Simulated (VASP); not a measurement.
A run of VASP 6.6.1 is set up as follows.

The input INCAR:

```
SYSTEM = HfS2
PREC = Accurate
ENCUT = 400
EDIFF = 1E-6
ISMEAR = 0
SIGMA = 0.02
LREAL = .False.
LASPH = .True.
NELM = 120
ALGO = Normal
ISIF = 2
LWAVE = .False.
LCHARG = .True.
LDIPOL = .True.
IDIPOL = 3
DIPOL = 0.5 0.5 0.500
GGA = PE
IVDW = 12
LELF = .True.
LVHAR = .True.
LVACPOTAV = .True.
NBANDS = 18
GGA_COMPAT = .False.
NELMDL = -8
```

File KPOINTS:

```
Automatic mesh
0
Gamma
  9 9 1
  0 0 0
```

Contents of POSCAR:

```
HfS2
1.0
    3.7630000000      0.0000000000      0.0000000000
   -1.8815000000      3.2588535945      0.0000000000
    0.0000000000      0.0000000000     31.8247012176
S Hf
2 1
Direct
    0.6666666667      0.3333333333      0.4530867552
    0.3333333333      0.6666666667      0.5469132448
    0.0000000000      0.0000000000      0.5000000000
```

Potentials or basis: VASP PAW PBE potentials, release 64 (S, Hf_pv).

Command:

```console
$ cat potpaw_PBE.64/S/POTCAR potpaw_PBE.64/Hf_pv/POTCAR > POTCAR
$ mpirun -np 1 vasp_std > vasp.out
```

(1) What does it give for the largest force?

(2) Predict the band gap on the k mesh.

## Answers

(1) 1.114 eV/Å.

(2) 1.40 eV (least direct gap 2.08 eV).

Caveat: spin-orbit coupling is left out, which moves the levels of the heavy elements.

The PBE+D3(BJ) single point behind this (3 atoms in its input) took 2.4 min on one MPI rank of Intel Xeon (Emerald Rapids). The host was shared with other jobs.
